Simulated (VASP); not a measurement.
A run of VASP 6.6.1 is set up as follows.

INCAR

```
PREC = Accurate ; ENCUT = 500
EDIFF = 1E-6 ; ISMEAR = 0
SIGMA = 0.05 ; LREAL = F
LASPH = T ; NELM = 120
ALGO = Normal ; ISIF = 2
LWAVE = F ; LCHARG = T
GGA = PE ; LELF = T
LVHAR = T ; NBANDS = 15
GGA_COMPAT = F
```

Contents of KPOINTS:

```
Automatic mesh
0
Gamma
  4 4 4
```

Contents of POSCAR:

```
FrCl
1.0
    0.0000000000      3.6481117561      3.6481117561
    3.6481117561      0.0000000000      3.6481117561
    3.6481117561      3.6481117561      0.0000000000
Fr Cl
1 1
Direct
    0.5000000000      0.5000000000      0.5000000000
    0.0000000000      0.0000000000      0.0000000000
```

Potentials or basis: VASP PAW PBE potentials, release 64 (Fr_sv, Cl).

The run is started by

```bash
$ cat potpaw_PBE.64/Fr_sv/POTCAR potpaw_PBE.64/Cl/POTCAR > POTCAR
$ mpirun -np 1 vasp_std > vasp.out
```

Q: Predict the band gap on the k mesh.

A: 4.18 eV (least direct gap 4.28 eV).

Q: What does it give for the pressure?

A: -0.3 GPa.

Caveat: spin-orbit coupling is left out, which moves the levels of the heavy elements. A k mesh can miss the band edges.

The PBE single point behind this (2 atoms in its input) needed 53 s on one MPI rank of Intel Xeon 8259CL. The host was shared with other jobs, which can slow a run.
